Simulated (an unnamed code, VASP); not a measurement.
# ZrSe2 in VASP and in the unnamed code

Contents of INCAR:

```
ALGO     = Normal         # electronic algorithm
DIPOL    = 0.5 0.5 0.627
EDIFF    = 1E-6           # SCF threshold, eV
ENCUT    = 400            # plane-wave cutoff, eV
GGA      = PE             # functional
GGA_COMPAT= F            
IDIPOL   = 3            
ISIF     = 2              # what is computed and relaxed
ISMEAR   = 0              # smearing method
LASPH    = T              # aspherical terms in the spheres
LCHARG   = F              # write CHGCAR
LDIPOL   = T            
LREAL    = F              # projectors in reciprocal space
LWAVE    = F              # write WAVECAR
NBANDS   = 19             # bands
NELM     = 120            # most SCF steps
NELMDL   = -8           
PREC     = Accurate       # precision mode
SIGMA    = 0.04           # smearing width, eV
```

File KPOINTS:

```
k-points
0
Gamma
  12 12 1
```

Contents of POSCAR:

```
ZrSe2
1.0
    3.7916620937      0.0000000000      0.0000000000
   -1.8958310468      3.2836756957      0.0000000000
    0.0000000000      0.0000000000     24.5400000000
Se Zr
2 1
Direct
    0.0000000000      0.0000000000      0.5628151377
    0.3333333333      0.6666666667      0.6912873477
    0.6666666667      0.3333333333      0.6271561531
```

Input for the unnamed code:

```yaml
crystal:
  lattice:
    - [3.7916620937, 0.0, 0.0]
    - [-1.8958310468, 3.2836756957, 0.0]
    - [0.0, 0.0, 24.54]
  atoms:
    - { symbol: Se, position: [0.0, 0.0, 0.5628151377] }
    - { symbol: Zr, position: [0.6666666667, 0.3333333333, 0.6271561531] }
    - { symbol: Se, position: [0.3333333333, 0.6666666667, 0.6912873477] }
basis:
  ecutwfc: 420
kpoints:
  mp_grid: { grid: [12, 12, 1] }
hamiltonian:
  xc: pbe
  pseudopotentials: { kind: paw, paw: { folder: soft_1 } }
scf:
  occupations: { method: gaussian, width: 0.04 }
  n_extra_bands: 7
  max_iter: 160
output:
  forces: true
  eigenvalues: true
  write_density: true
  write_potential: true
  elf: true
  volumetric_format: npy
efield:
  axis: 3
  dipole_correction: true
```

Alike in both runs: task single point; functional PBE; k mesh 12 × 12 × 1; occupations gaussian, width 0.04 eV; no spin polarisation.

|  | VASP | unnamed code |
| --- | --- | --- |
| version | VASP 6.6.1 | unnamed code |
| potentials or method | VASP PAW PBE potentials, release 64 (Se, Zr_sv) | scalar-relativistic, plane waves, PAW |
| plane-wave cutoff (eV) | 400 | 420 |
| valence electrons in the cell | 24 | 44 |

|  | VASP | unnamed code | unnamed code less VASP |
| --- | --- | --- | --- |
| gap on the k mesh at the Fermi level (eV) | 0.50 | 0.50 | +0.001 |
| least direct gap on the mesh (eV) | 1.13 | 1.13 | +0.002 |
| rms of the force components (eV/Å) | 0.053 | 0.045 | -0.0081 |

VASP's potentials hold 24 valence electrons a cell and the unnamed code's 44, so a difference there can come from the potentials and not from the codes.

How long it took:

|  | VASP | unnamed code |
| --- | --- | --- |
| wall time | not given | 8.7 s |
| run on | 1 core | 2 threads |
| processor | Intel Xeon (Emerald Rapids) | Intel Xeon Platinum 8259CL (Skylake/Cascade Lake) |
| launch command | `mpirun -np 1 vasp_std > vasp.out` | `dft run input.yaml --threads 2 --pin off --max-ram 5120MiB --backend cpu --events-out ev --progress --plain --runs-dir out` |

Each run was timed once on a shared host, so it is rough. A run may also have computed things that aren't shown. The unnamed code was a development build.
